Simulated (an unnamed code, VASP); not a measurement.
# RbCl in VASP and in the unnamed code

File INCAR:

```
ALGO = Normal
EDIFF = 1E-6
ENCUT = 500
GGA = PS
GGA_COMPAT = F
ISIF = 2
ISMEAR = -1
LASPH = T
LCHARG = T
LELF = T
LREAL = F
LVHAR = T
LWAVE = F
NBANDS = 15
NELM = 120
PREC = Accurate
SIGMA = 0.02
```

Contents of KPOINTS:

```
k-points
0
Gamma
  7 7 7
```

The input POSCAR:

```
RbCl
1.0
    0.0000000000      3.2630500854      3.2630500854
    3.2630500854      0.0000000000      3.2630500854
    3.2630500854      3.2630500854      0.0000000000
Rb Cl
1 1
Direct
    0.0000000000      0.0000000000      0.0000000000
    0.5000000000      0.5000000000      0.5000000000
```

Input for the unnamed code:

```yaml
crystal:
  lattice:
    - [0.0, 3.2630500854, 3.2630500854]
    - [3.2630500854, 0.0, 3.2630500854]
    - [3.2630500854, 3.2630500854, 0.0]
  atoms:
    - { symbol: Rb, position: [0.0, 0.0, 0.0] }
    - { symbol: Cl, position: [0.5, 0.5, 0.5] }
kpoints:
  mp_grid: { grid: [7, 7, 7] }
  band_path:
    path:
      - [0.0, 0.0, 0.0]
      - [0.5, 0.0, 0.5]
      - [0.625, 0.25, 0.625]
      - [0.375, 0.375, 0.75]
      - [0.0, 0.0, 0.0]
      - [0.5, 0.5, 0.5]
      - [0.5, 0.25, 0.75]
      - [0.5, 0.0, 0.5]
    npoints: 5
scf:
  occupations: { method: fermi_dirac, width: 0.02 }
hamiltonian:
  xc: pbesol
  pseudopotentials: { kind: all_electron, lapw: { basis_error: 0.001 } }
output:
  forces: true
  stress: true
  eigenvalues: true
```

Change from the starting cell: volume scaled by 0.99.

Alike in both runs: task single point; functional PBEsol; k mesh 7 × 7 × 7; occupations fermi-dirac, width 0.02 eV; no spin polarisation.

|  | VASP | unnamed code |
| --- | --- | --- |
| version | VASP 6.6.1 | unnamed code |
| potentials or method | VASP PAW PBE potentials, release 64 (Rb_sv, Cl), cutoff 500 eV | all-electron LAPW, scalar-relativistic |

|  | VASP | unnamed code | unnamed code less VASP |
| --- | --- | --- | --- |
| gap on the k mesh at the Fermi level (eV) | 4.92 | 4.92 | +0.004 |
| pressure (GPa) | 0.1 | 0.1 | -0.01 |

VASP's potentials were made for PBE, not for PBEsol. The unnamed code ran all-electron here, and VASP with PAW potentials.

How long it took:

- unnamed code: 3 s of wall time on 1 thread of an Intel Xeon 6975P-C (Granite Rapids), started by `dft run input.yaml --threads 1 --pin off --max-ram 3072MiB --backend cpu --events-out ev --progress --plain --runs-dir out`.

Each run was timed once on a host shared with other jobs, which can slow it. A run may also have computed things that aren't shown. The unnamed code was a development build. These times show the scale of the cost.
